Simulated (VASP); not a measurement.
# InSe in VASP: single point with PBEsol

Aim: the single point of InSe with PBEsol.

Everything below comes from runs of VASP 6.6.1. Logs are shortened: lines on timing, memory, paths and dates and some standing lists are left out, and cuts for length are marked.

### Step 1. The cell of the first run

The cell holds a sheet with vacuum, 4 atoms: a = 3.996 Å, b = 3.996 Å, c = 34.520 Å, α = 90.00°, β = 90.00°, γ = 120.00°.

### Step 2. Single point, PBEsol

INCAR reads:

```
PREC = Accurate
ENCUT = 400
EDIFF = 1E-6
ISMEAR = 0
SIGMA = 0.03
LREAL = F
LASPH = T
NELM = 120
ALGO = Normal
ISIF = 2
LWAVE = F
LCHARG = F
LDIPOL = T
IDIPOL = 3
DIPOL = 0.5 0.5 0.280
GGA = PS
NBANDS = 27
GGA_COMPAT = F
NELMDL = -8
```

KPOINTS reads:

```
regular mesh
0
Gamma
  12 12 1
```

POSCAR reads:

```
InSe
1.0
    3.9957304070      0.0000000000      0.0000000000
   -1.9978652035      3.4604040391      0.0000000000
    0.0000000000      0.0000000000     34.5200000026
Se In
2 2
Direct
    0.6666666667      0.3333333333      0.2030705088
    0.6666666667      0.3333333333      0.3577637901
    0.3333333333      0.6666666667      0.2402534579
    0.3333333333      0.6666666667      0.3205808410
```

Potentials or basis: VASP PAW PBE potentials, release 64 (Se, In_d).

The run is started by

```
cat potpaw_PBE.64/Se/POTCAR potpaw_PBE.64/In_d/POTCAR > POTCAR
mpirun -np 1 vasp_std > vasp.out
```

OUTCAR:

```text
PREC = Accurate
   ENCUT = 400
   EDIFF = 1E-6
   ISMEAR = 0
   LREAL = F
   LASPH = T
   NELM = 120
   ISIF = 2
   GGA = PS
   NELMDL = -8

 ion  position               nearest neighbor table
   1  0.667  0.333  0.203-   3 2.64   3 2.64   3 2.64
   2  0.667  0.333  0.358-   4 2.64   4 2.64   4 2.64
   3  0.333  0.667  0.240-   1 2.64   1 2.64   1 2.64   4 2.77
   4  0.333  0.667  0.321-   2 2.64   2 2.64   2 2.64   3 2.77

  LATTYP: Found a hexagonal cell.
 ALAT       =     3.9957304070
 C/A-ratio  =     8.6392214906

  Lattice vectors:

 A1 = (   3.9957304070,   0.0000000000,   0.0000000000)
 A2 = (  -1.9978652035,   3.4604040391,   0.0000000000)
 A3 = (   0.0000000000,   0.0000000000,  34.5200000026)

Analysis of symmetry for initial positions (statically):
=====================================================================
 Subroutine PRICEL returns:
 Original cell was already a primitive cell.

 Routine SETGRP: Setting up the symmetry group for a
 hexagonal supercell.

 Subroutine GETGRP returns: Found 12 space group operations
 (whereof  6 operations were pure point group operations)
 out of a pool of 24 trial point group operations.

The static configuration has the point symmetry C_3v.
 The point group associated with its full space group is D_3h.

Analysis of symmetry for dynamics (positions and initial velocities):
=====================================================================
 Subroutine PRICEL returns:
 Original cell was already a primitive cell.

 Routine SETGRP: Setting up the symmetry group for a
 hexagonal supercell.

 Subroutine GETGRP returns: Found 12 space group operations
 (whereof  6 operations were pure point group operations)
 out of a pool of 24 trial point group operations.

The dynamic configuration has the point symmetry C_3v.
 The point group associated with its full space group is D_3h.

 Subroutine INISYM returns: Found 12 space group operations
 (whereof  6 operations are pure point group operations),
 and found     1 'primitive' translations

----------------------------------------------------------------------------------------

                                     Primitive cell

  volume of cell :     477.3026

  direct lattice vectors                    reciprocal lattice vectors
     3.995730407  0.000000000  0.000000000     0.250267135  0.144491798  0.000000000
    -1.997865203  3.460404039  0.000000000     0.000000000  0.288983595  0.000000000
     0.000000000  0.000000000 34.520000003     0.000000000  0.000000000  0.028968714

  length of vectors
     3.995730407  3.995730407 34.520000003     0.288983595  0.288983595  0.028968714

  position of ions in fractional coordinates (direct lattice)
     0.666666667  0.333333333  0.203070509
     0.666666667  0.333333333  0.357763790
     0.333333333  0.666666667  0.240253458
     0.333333333  0.666666667  0.320580841

  ion indices of the primitive-cell ions
   primitive index   ion index
                 1           1
                 2           2
                 3           3
                 4           4

----------------------------------------------------------------------------------------

 KPOINTS: regular mesh

Automatic generation of k-mesh.
 Grid dimensions read from file:
 generate k-points for:   12   12    1

 Generating k-lattice:

  Cartesian coordinates                     Fractional coordinates (reciprocal lattice)
     0.020855595  0.012040983  0.000000000     0.083333333 -0.000000000  0.000000000
     0.000000000  0.024081966  0.000000000     0.000000000  0.083333333  0.000000000
     0.000000000  0.000000000  0.028968714     0.000000000  0.000000000  1.000000000

  Length of vectors
     0.024081966  0.024081966  0.028968714

  Shift w.r.t. Gamma in fractional coordinates (k-lattice)
     0.000000000  0.000000000  0.000000000

 Subroutine IBZKPT returns following result:
 ===========================================

 Found     19 irreducible k-points:

 Following reciprocal coordinates:
            Coordinates               Weight
  0.000000  0.000000  0.000000      1.000000
  0.083333  0.000000  0.000000      6.000000
  0.166667  0.000000  0.000000      6.000000
  0.250000  0.000000  0.000000      6.000000
  0.333333  0.000000  0.000000      6.000000
  0.416667  0.000000  0.000000      6.000000
[... 11 lines left out ...]
  0.333333  0.250000  0.000000     12.000000
  0.333333  0.333333  0.000000      2.000000
   k-points           NKPTS =     19   k-points in BZ     NKDIM =     19   number of bands    NBANDS=     27
   number of dos      NEDOS =    301   number of ions     NIONS =      4
   total plane-waves  NPLWV = 188160
   dimension x,y,z NGX =    28 NGY =   28 NGZ =  240
   dimension x,y,z NGXF=    56 NGYF=   56 NGZF=  480
   ions per type =               2   2
   NGX,Y,Z   is equivalent  to a cutoff of  11.65, 11.65, 11.56 a.u.
   NGXF,Y,Z  is equivalent  to a cutoff of  23.30, 23.30, 23.12 a.u.
 SYSTEM =  unknown system
   PREC   = accura    normal or accurate (medium, high low for compatibility)
   ISTART =      0    job   : 0-new  1-cont  2-samecut
   ICHARG =      2    charge: 1-file 2-atom 10-const
   ISPIN  =      1    spin polarized calculation?
   LNONCOLLINEAR =      F non collinear calculations
   LSORBIT =      F    spin-orbit coupling
   LASPH  =      T    aspherical Exc in radial PAW
   ENCUT  =  400.0 eV  29.40 Ry    5.42 a.u.   6.52  6.52 56.29*2*pi/ulx,y,z
   NELM   =    120;   NELMIN=  2; NELMDL= -8     # of ELM steps
   EDIFF  = 0.1E-05   stopping-criterion for ELM
   LREAL  =      F    real-space projection
   EDIFFG = 0.1E-04   stopping-criterion for IOM
   NSW    =      0    number of steps for IOM
   IBRION =     -1    ionic relax: 0-MD 1-quasi-New 2-CG
   NFREE  =      0    steps in history (QN), initial steepest desc. (CG)
   ISIF   =      2    stress and relaxation
   ISYM   =      2    0-nonsym 1-usesym 2-fastsym
   POTIM  = 0.5000    time-step for ionic-motion
   TEBEG  =    0.0;   TEEND  =   0.0 temperature during run
   PSTRESS=    0.0 pullay stress
   NELECT =      38.0000    total number of electrons
   NUPDOWN=      -1.0000    fix difference up-down
   EMIN   =  10.00;   EMAX   =-10.00  energy-range for DOS
   EFERMI =   0.00;   METHOD = LEGACY
   ISMEAR =     0;   SIGMA  =   0.03  broadening in eV -4-tet -1-fermi 0-gaus
   EFERMI_NEDOS =   21; number of points for ismear=-14 and -15
   IALGO  =     38    algorithm
   IMIX   =      4    mixing-type and parameters
     AMIX     =   0.40;   BMIX     =  1.00
     AMIX_MAG =   1.60;   BMIX_MAG =  1.00
  volume/ion in A,a.u.               =     119.33       805.25
  Fermi-wavevector in a.u.,A,eV,Ry     =   0.704268  1.330874  6.748405  0.495994
  Thomas-Fermi vector in A             =   1.789464
   LORBIT       =      0    0 simple, 1 ext, 2 COOP (PROOUT), +10 PAW based schemes
   GGA     = PS    functional components
   LHFCALC =     F    Hartree Fock is set to
   AEXX    =    0.0000 exact exchange contribution
   IVDW    =     0    specifies the selected vdW correction
   LEPSILON=     F    determine dielectric tensor
   LRPA    =     F    only Hartree local field effects (RPA)
 non-spin polarized calculation
 Gauss-broadening in eV      SIGMA  =   0.03
  energy-cutoff  :      400.00
  volume of cell :      477.30
 maximum number of plane-waves:      8765
 NGX is ok and might be reduce to    28

 dipolmoment           0.000000      0.000000     -0.000003 electrons x Angstroem

 number of electron      37.9999997 magnetization

 dipolmoment           0.000000      0.000000      0.000004 electrons x Angstroem

 Free energy of the ion-electron system (eV)
  ---------------------------------------------------
  ext. energy  EPLUGINS =         0.00000000
  ---------------------------------------------------
  free energy    TOTEN  =       -15.55816773 eV

  energy without entropy =      -15.55816773  energy(sigma->0) =      -15.55816773

 E-fermi :  -3.6064     XC(G=0):  -2.5042

 val. band max:       -3.7506060736   @ k =   0.0833   0.0833   0.0000
 cond. band min:      -2.1125165731   @ k =   0.0000   0.0000   0.0000
 fundamental gap:      1.6380895006
 Fermi energy:        -3.6064405706

 k-point     1 :       0.0000    0.0000    0.0000
  band No.  band energies     occupation
      1     -17.7229      2.00000
      2     -17.5238      2.00000
      3     -17.5238      2.00000
      4     -17.4341      2.00000
      5     -17.4341      2.00000
      6     -17.4246      2.00000
[... 19 lines left out ...]
     26       2.3104      0.00000
     27       2.4724      0.00000

 k-point     2 :       0.0833    0.0000    0.0000
  band No.  band energies     occupation
      1     -17.7228      2.00000
      2     -17.5524      2.00000
      3     -17.5226      2.00000
      4     -17.4693      2.00000
      5     -17.4288      2.00000
      6     -17.4267      2.00000
[... 19 lines left out ...]
     26       2.3185      0.00000
     27       2.3979      0.00000

 k-point     3 :       0.1667    0.0000    0.0000
  band No.  band energies     occupation
      1     -17.7281      2.00000
      2     -17.6127      2.00000
      3     -17.5472      2.00000
      4     -17.5205      2.00000
      5     -17.4324      2.00000
      6     -17.4144      2.00000
[... 19 lines left out ...]
     26       2.3128      0.00000
     27       2.6478      0.00000

 k-point     4 :       0.2500    0.0000    0.0000
  band No.  band energies     occupation
      1     -17.7583      2.00000
      2     -17.6532      2.00000
      3     -17.6292      2.00000
      4     -17.5195      2.00000
      5     -17.4401      2.00000
      6     -17.3948      2.00000
[... 19 lines left out ...]
     26       2.5665      0.00000
     27       3.0659      0.00000
[... 366 lines left out ...]
      4     -17.5376      2.00000
      5     -17.4346      2.00000
      6     -17.3767      2.00000
[... 19 lines left out ...]
     26       3.7332      0.00000
     27       3.9278      0.00000

 k-point    18 :       0.3333    0.2500    0.0000
  band No.  band energies     occupation
      1     -17.8567      2.00000
      2     -17.7572      2.00000
      3     -17.6576      2.00000
      4     -17.5428      2.00000
      5     -17.4305      2.00000
      6     -17.3775      2.00000
[... 19 lines left out ...]
     26       4.0493      0.00000
     27       4.1329      0.00000

 k-point    19 :       0.3333    0.3333    0.0000
  band No.  band energies     occupation
      1     -17.8594      2.00000
      2     -17.7616      2.00000
      3     -17.6570      2.00000
      4     -17.5464      2.00000
      5     -17.4245      2.00000
      6     -17.3831      2.00000
[... 19 lines left out ...]
     26       3.9047      0.00000
     27       4.3171      0.00000

------------------------ aborting loop because EDIFF is reached ----------------------------------------

 vacuum level on the upper side and lower side of the slab       (xc-potential included)        -0.006        -0.006

  FORCE on cell =-STRESS in cart. coord.  units (eV):
  Direction    XX          YY          ZZ          XY          YZ          ZX
  --------------------------------------------------------------------------------------
  -------------------------------------------------------------------------------------
  Total        0.0217921      0.0217921      0.0066169      0.0000000      0.0000000      0.0000000
  in kB        0.0731503      0.0731503      0.0222110      0.0000000      0.0000000      0.0000000
  external PRESSURE =       0.0561706 kB  Pullay stress =       0.0000000 kB

 VOLUME and BASIS-vectors are now :
 -----------------------------------------------------------------------------
  energy-cutoff  :      400.00
  volume of cell :      477.30
      direct lattice vectors                 reciprocal lattice vectors
     3.995730407  0.000000000  0.000000000     0.250267135  0.144491798  0.000000000
    -1.997865203  3.460404039  0.000000000     0.000000000  0.288983595  0.000000000
     0.000000000  0.000000000 34.520000003     0.000000000  0.000000000  0.028968714

 POSITION                                       TOTAL-FORCE (eV/Angst)
 -----------------------------------------------------------------------------------
      1.99787      1.15347      7.00999         0.000000     -0.000000     -0.018353
      1.99787      1.15347     12.35001         0.000000     -0.000000      0.018353
     -0.00000      2.30694      8.29355        -0.000000      0.000000      0.016054
     -0.00000      2.30694     11.06645        -0.000000      0.000000     -0.016054
 -----------------------------------------------------------------------------------
    total drift:                                0.000001     -0.000000      0.000084

  FREE ENERGIE OF THE ION-ELECTRON SYSTEM (eV)
  ---------------------------------------------------
  free  energy   TOTEN  =       -15.5581677292 eV

  energy  without entropy=      -15.5581677292  energy(sigma->0) =      -15.55816773

 vacuum level on the upper side and lower side of the slab         2.247         2.247
```

Wall time 6.4 min (1 thread of Intel Xeon 8481C, shared host); peak memory 0.53 GiB.

Results:

| Quantity | Value |
| --- | --- |
| Free energy | -15.5582 eV |
| Largest force | 0.018 eV/Å |
| Band gap on the k mesh | 1.64 eV (least direct gap 1.72 eV) |

Forces in eV/Å, atoms in the order of the input:
```
Se   0.000  0.000 -0.018
Se   0.000  0.000  0.018
In   0.000  0.000  0.016
In   0.000  0.000 -0.016
```

Caveat: the PAW data sets were made with another functional, which shifts forces and pressure a little; spin-orbit coupling is left out, which moves the levels of the heavy elements.
